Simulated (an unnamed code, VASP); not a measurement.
## BaZrO3: VASP beside the unnamed code

The input INCAR:

```
  ALGO = Normal
  EDIFF = 1E-6
  ENCUT = 520
  GGA = PE
  GGA_COMPAT = F
  ISIF = 2
  ISMEAR = 0
  LASPH = T
  LCHARG = F
  LMAXMIX = 4
  LORBIT = 11
  LORBMOM = T
  LREAL = F
  LSORBIT = T
  LWAVE = F
  MAGMOM = 0 0 0 0 0 0 0 0 0 0 0 0 0 0 0
  NBANDS = 55
  NELM = 150
  PREC = Accurate
  SIGMA = 0.05
```

The input KPOINTS:

```
k-points
0
Gamma
  6 6 6
```

The input POSCAR:

```
BaZrO3
1.0
    4.2227499515      0.0000000000      0.0000000000
    0.0000000000      4.2227499515      0.0000000000
    0.0000000000      0.0000000000      4.2227499515
Ba Zr O
1 1 3
Direct
    0.0000000000      0.0000000000      0.0000000000
    0.5000000000      0.5000000000      0.5000000000
    0.0000000000      0.5000000000      0.5000000000
    0.5000000000      0.5000000000      0.0000000000
    0.5000000000      0.0000000000      0.5000000000
```

Input for the unnamed code:

```yaml
crystal:
  lattice:
    - [4.2227499515, 0.0, 0.0]
    - [0.0, 4.2227499515, 0.0]
    - [0.0, 0.0, 4.2227499515]
  atoms:
    - { symbol: Ba, position: [0.0, 0.0, 0.0] }
    - { symbol: Zr, position: [0.5, 0.5, 0.5] }
    - { symbol: O, position: [0.0, 0.5, 0.5] }
    - { symbol: O, position: [0.5, 0.5, 0.0] }
    - { symbol: O, position: [0.5, 0.0, 0.5] }
basis:
  ecutwfc: 420
  ecutrho_ratio: 4
kpoints:
  mp_grid: { grid: [6, 6, 6] }
hamiltonian:
  xc: pbe
scf:
  occupations: { method: gaussian, width: 0.05 }
output:
  forces: true
  stress: true
  eigenvalues: true
  populations: true
magnetization:
  noncollinear: true
  spin_orbit: true
```

Alike in both runs: task single point; functional PBE; k mesh 6 × 6 × 6; occupations gaussian, width 0.05 eV; non-collinear spin, spin-orbit coupling.

```csv
,VASP,unnamed code
version,VASP 6.6.1,unnamed code
potentials or method,"VASP PAW PBE potentials, release 64 (Ba_sv, Zr_sv, O)","plane waves, PAW"
plane-wave cutoff (eV),520,420
valence electrons in the cell,40,40
```

VASP gave:

```
pressure (GPa) : 1.4
```

Which values does the unnamed code return?

Pressure (GPa): 0.5.

With one functional, cell and mesh, what is left measures potentials, basis and numerics.

Time and hardware:

- unnamed code: 9.7 s of wall time on 4 threads of an Arm Neoverse N1, started by `dft run input.yaml --threads 4 --pin off --max-ram 7168MiB --backend cpu --events-out ev --progress --plain --runs-dir out`.

Each time is that of a single run on a host shared with other jobs, which can slow it. A time includes anything else that the run computed. The unnamed code was a development build.
